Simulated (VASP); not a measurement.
Input of a VASP 6.6.1 run:

The input INCAR:

```
PREC = Accurate
ENCUT = 600
EDIFF = 1E-6
ISMEAR = 0
SIGMA = 0.1
LREAL = False
LASPH = True
NELM = 100
ALGO = Normal
ISIF = 3
LWAVE = False
LCHARG = False
GGA = PE
IBRION = 2
NSW = 90
EDIFFG = -0.04
```

KPOINTS

```
regular mesh
0
Gamma
  6 6 6
```

The input POSCAR:

```
Ga3As2N
1.0
   -1.8850394200      1.8850394200      7.9975449300
    1.8850394200     -1.8850394200      7.9975449300
    1.8850394200      1.8850394200     -7.9975449300
Ga As N
3 2 1
Direct
    0.8333333300      0.8333333300      0.0000000000
    0.1666666700      0.1666666700      0.0000000000
    0.5000000000      0.5000000000      0.0000000000
    0.0833333300      0.5833333300      0.5000000000
    0.4166666700      0.9166666700      0.5000000000
    0.7500000000      0.2500000000      0.5000000000
```

Potentials or basis: VASP PAW PBE potentials, release 64 (Ga_d, As, N).

Run with:

```console
$ cat potpaw_PBE.64/Ga_d/POTCAR potpaw_PBE.64/As/POTCAR potpaw_PBE.64/N/POTCAR > POTCAR
$ mpirun -np 1 vasp_std > vasp.out
```

Q: What does it give for the band gap on the k mesh?

A: Zero (filled and empty bands touch).

Q: What does it give for the space group after relaxing (to 0.1 Å)?

A: I-4m2 (No. 119).

Q: Estimate the relaxed cell.

A: a = 8.410 Å, b = 8.410 Å, c = 8.410 Å, α = 153.93°, β = 153.93°, γ = 37.20°.

Final structure:
```
Ga As N
1.0
    -1.89686    1.89686    7.97038
     1.89686   -1.89686    7.97038
     1.89686    1.89686   -7.97038
Ga As N
3 2 1
Direct
  0.81073 0.81073 0.00000
  0.18927 0.18927 0.00000
  0.50000 0.50000 0.00000
  0.09434 0.59434 0.50000
  0.40566 0.90566 0.50000
  0.75000 0.25000 0.50000
```

Caveat: semilocal functionals underestimate gaps, and a narrow one can read as zero.

The PBE cell relaxation behind this (6 atoms in its input) took 29 min of wall time on one MPI rank of Intel Xeon 6975P-C (Granite Rapids). The host was shared with other jobs, which can slow a run.
